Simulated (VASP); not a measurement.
Set up this calculation in VASP 6.6.1, as the native input.

```
Task                      : relaxation of the atoms
Functional                : PBE
Dispersion                : D3(BJ)
Potentials or basis       : VASP PAW PBE potentials, release 64 (Pb_d, S)
Cutoff                    : 520 eV
k mesh                    : 2 × 2 × 1
Occupations               : gaussian, width 0.05 eV
Spin                      : no spin polarisation
Dipole correction         : yes
Atoms held fixed (from 0) : [0, 1, 2, 3, 12, 13, 14, 15]
Further INCAR settings    : LREAL = Auto; ALGO = Normal; EDIFF = 1e-07; IBRION = 2; EDIFFG = -0.03; NSW = 90
```

The structure of PbS lies in POSCAR:

```
PbS
1.0
    8.3923151141      0.0000000000      0.0000000000
    0.0000000000      8.3923151141      0.0000000000
    0.0000000000      0.0000000000     21.9342629270
Pb S
12 12
Selective dynamics
Direct
    0.2500000000      0.2500000000      0.3647261833  F F F
    0.2500000000      0.7500000000      0.3647261833  F F F
    0.7500000000      0.2500000000      0.3647261833  F F F
    0.7500000000      0.7500000000      0.3647261833  F F F
    0.5000000000      0.5000000000      0.5000000000  T T T
    0.5000000000      0.0000000000      0.5000000000  T T T
    0.0000000000      0.5000000000      0.5000000000  T T T
    0.0000000000      0.0000000000      0.5000000000  T T T
    0.7500000000      0.7500000000      0.6352738167  T T T
    0.7500000000      0.2500000000      0.6352738167  T T T
    0.2500000000      0.7500000000      0.6352738167  T T T
    0.2500000000      0.2500000000      0.6352738167  T T T
    0.5000000000      0.5000000000      0.3647261833  F F F
    0.5000000000      0.0000000000      0.3647261833  F F F
    0.0000000000      0.5000000000      0.3647261833  F F F
    0.0000000000      0.0000000000      0.3647261833  F F F
    0.7500000000      0.7500000000      0.5000000000  T T T
    0.7500000000      0.2500000000      0.5000000000  T T T
    0.2500000000      0.7500000000      0.5000000000  T T T
    0.2500000000      0.2500000000      0.5000000000  T T T
    0.0000000000      0.0000000000      0.6352738167  T T T
    0.0000000000      0.5000000000      0.6352738167  T T T
    0.5000000000      0.0000000000      0.6352738167  T T T
    0.5000000000      0.5000000000      0.6352738167  T T T
```

One way to write it, as run:

INCAR

```
ALGO = Normal ; DIPOL = 0.5 0.5 0.500
EDIFF = 1E-7 ; EDIFFG = -0.03
ENCUT = 520 ; GGA = PE
IBRION = 2 ; IDIPOL = 3
ISIF = 2 ; ISMEAR = 0
IVDW = 12 ; LASPH = T
LCHARG = F ; LDIPOL = T
LREAL = Auto ; LWAVE = F
NELM = 80 ; NSW = 90
PREC = Accurate ; SIGMA = 0.05
```

KPOINTS

```
k-points
0
Gamma
  2 2 1
```

Potentials or basis: VASP PAW PBE potentials, release 64 (Pb_d, S).

Launch:

```bash
$ cat potpaw_PBE.64/Pb_d/POTCAR potpaw_PBE.64/S/POTCAR > POTCAR
$ mpirun -np 4 vasp_std > vasp.out
```

Results of the run:

```json
{"Energy gained by relaxing": "7.8 meV/atom", "Ionic steps": "8", "Band gap on the k mesh": "1.03 eV", "Dispersion energy per atom": "-0.265 eV"}
```

Caveat: spin-orbit coupling is left out, which moves the levels of the heavy elements.

It took 35 min on 4 MPI ranks on Intel(R) Xeon(R) 6975P-C (Granite Rapids) (shared host), peak memory 0.58 GiB a rank.
